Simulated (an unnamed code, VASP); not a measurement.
## TaAs: VASP beside the unnamed code

File POSCAR:

```
TaAs
1.0
    0.0000000000      2.6585704843      2.6585704843
    2.6192812653      0.0392892190      2.6192812653
    2.6192812653      2.6192812653      0.0392892190
Ta As
1 1
Direct
    0.5000000000      0.5000000000      0.5000000000
    0.0000000000      0.0000000000      0.0000000000
```

The input INCAR.step1:

```
SYSTEM = TaAs
PREC = Accurate
ENCUT = 520
ISMEAR = 0
SIGMA = 0.05
LREAL = .FALSE.
LASPH = .TRUE.
NELM = 100
NBANDS = 15
GGA = PE
ALGO = Normal
EDIFF = 1E-4
LWAVE = .TRUE.
LCHARG = .FALSE.
```

The input INCAR.step2:

```
SYSTEM = TaAs
PREC = Accurate
ENCUT = 520
EDIFF = 1E-6
ISMEAR = 0
SIGMA = 0.05
LREAL = .FALSE.
LASPH = .TRUE.
NELM = 100
ALGO = Normal
ISIF = 2
LWAVE = .FALSE.
LCHARG = .FALSE.
METAGGA = R2SCAN
LMIXTAU = .TRUE.
NBANDS = 15
ISTART = 1
```

KPOINTS

```
Automatic mesh
0
G
  12 12 12
  0 0 0
```

Input for the unnamed code:

```yaml
crystal:
  lattice:
    - [0.0, 2.6585704843, 2.6585704843]
    - [2.6192812653, 0.039289219, 2.6192812653]
    - [2.6192812653, 2.6192812653, 0.039289219]
  atoms:
    - { symbol: Ta, position: [0.5, 0.5, 0.5] }
    - { symbol: As, position: [0.0, 0.0, 0.0] }
basis:
  ecutwfc: 500
  ecutrho_ratio: 4
kpoints:
  mp_grid: { grid: [12, 12, 12] }
hamiltonian:
  xc: r2scan
scf:
  occupations: { method: gaussian, width: 0.05 }
output:
  forces: true
  stress: true
  eigenvalues: true
```

Change from the starting cell: strain e4 = +0.03, atoms carried along.

Alike in both runs: task single point; functional r2SCAN; k mesh 12 × 12 × 12; occupations gaussian, width 0.05 eV; no spin polarisation.

|  | VASP | unnamed code |
| --- | --- | --- |
| version | VASP 6.6.1 | unnamed code |
| potentials or method | VASP PAW PBE potentials, release 64 (Ta_pv, As) | scalar-relativistic, plane waves, PAW |
| plane-wave cutoff (eV) | 520 | 500 |
| valence electrons in the cell | 16 | 28 |

```tsv
	VASP	unnamed code	unnamed code less VASP
gap on the k mesh at the Fermi level (eV)	none	none	-
pressure (GPa)	0.5	0.0	-0.50
traceless stress, the component that is largest in VASP (GPa)	-0.58	-0.59	-0.015
```

VASP's potentials were made for PBE, not for r2SCAN. A gap of «none» marks a metal or a gap that the smearing closes. VASP's potentials hold 16 valence electrons a cell and the unnamed code's 28, so a difference there can come from the potentials and not from the codes.

Neither program's run includes spin-orbit coupling.

Run times:

- unnamed code: 13 s of wall time on 2 threads of an Intel Xeon Platinum 8488C (Sapphire Rapids), started by `dft run input.yaml --threads 2 --pin off --max-ram 2662MiB --backend cpu --events-out ev --progress --plain --runs-dir out`.

Each run was timed once on a host shared with other jobs, which can slow it. A run may also have computed things that aren't shown. The unnamed code was a development build.
